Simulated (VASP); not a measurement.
Here is a VASP 6.6.1 calculation.

Contents of INCAR:

```
SYSTEM = WF6
ALGO     = Normal         ! electronic algorithm
DIPOL    = 0.5 0.5 0.618
EDIFF    = 1E-7           ! SCF threshold, eV
ENCUT    = 520            ! plane-wave cutoff, eV
GGA      = PE             ! functional
IDIPOL   = 3            
ISIF     = 2              ! what is computed and relaxed
ISMEAR   = 0              ! smearing method
IVDW     = 12             ! dispersion correction
LASPH    = .TRUE.         ! aspherical terms in the spheres
LCHARG   = .TRUE.         ! write CHGCAR
LDIPOL   = .TRUE.       
LELF     = .TRUE.         ! ELF
LREAL    = .FALSE.        ! projectors in reciprocal space
LVACPOTAV= .TRUE.       
LVHAR    = .TRUE.       
LWAVE    = .FALSE.        ! write WAVECAR
NBANDS   = 37             ! bands
NELM     = 60             ! most SCF steps
PREC     = Accurate       ! precision mode
SIGMA    = 0.1            ! smearing width, eV
```

KPOINTS

```
k-points
0
G
  3 3 1
  0 0 0
```

POSCAR

```
WF6
1.0
    6.3187499359      0.0000000000      0.0000000000
    0.0000000000      6.3187499359      0.0000000000
    0.0000000000      0.0000000000     25.6654624520
W F
1 6
Direct
    0.1979339936      0.1977983257      0.6237168979
    0.0202311035      0.0199903654      0.5769563219
    0.3962544604      0.3975376812      0.6430196515
    0.2617383548     -0.0342266260      0.6659617410
    0.0830635615      0.4217989184      0.5735140470
   -0.0333045695      0.2629389087      0.6661436087
    0.4224105110      0.0829092995      0.5736494097
```

Potentials or basis: VASP PAW PBE potentials, release 64 (W_sv, F).

Run with:

```console
$ cat potpaw_PBE.64/W_sv/POTCAR potpaw_PBE.64/F/POTCAR > POTCAR
$ mpirun -np 1 vasp_std > vasp.out
```

Problem. Predict the dispersion energy per atom.

Solution. -0.026 eV.

Problem. What does it give for the largest force?

Solution. 7.643 eV/Å.

Problem. Estimate the gap between the frontier levels.

Solution. 3.21 eV.

Forces in eV/Å, atoms in the order of the input:
```
W   -1.120 -1.097 -7.481
F    1.438  1.448  2.185
F   -0.193 -0.214  0.449
F   -0.100  0.642  0.106
F    1.455 -2.129  2.325
F    0.647 -0.116  0.087
F   -2.127  1.465  2.329
```

Caveat: spin-orbit coupling is left out, which moves the levels of the heavy elements.

Cost: the PBE+D3(BJ) single point behind this (7 atoms in its input) took 10 min (wall time) on one MPI rank of Intel Xeon 8259CL. The host was shared, so the time is rough.
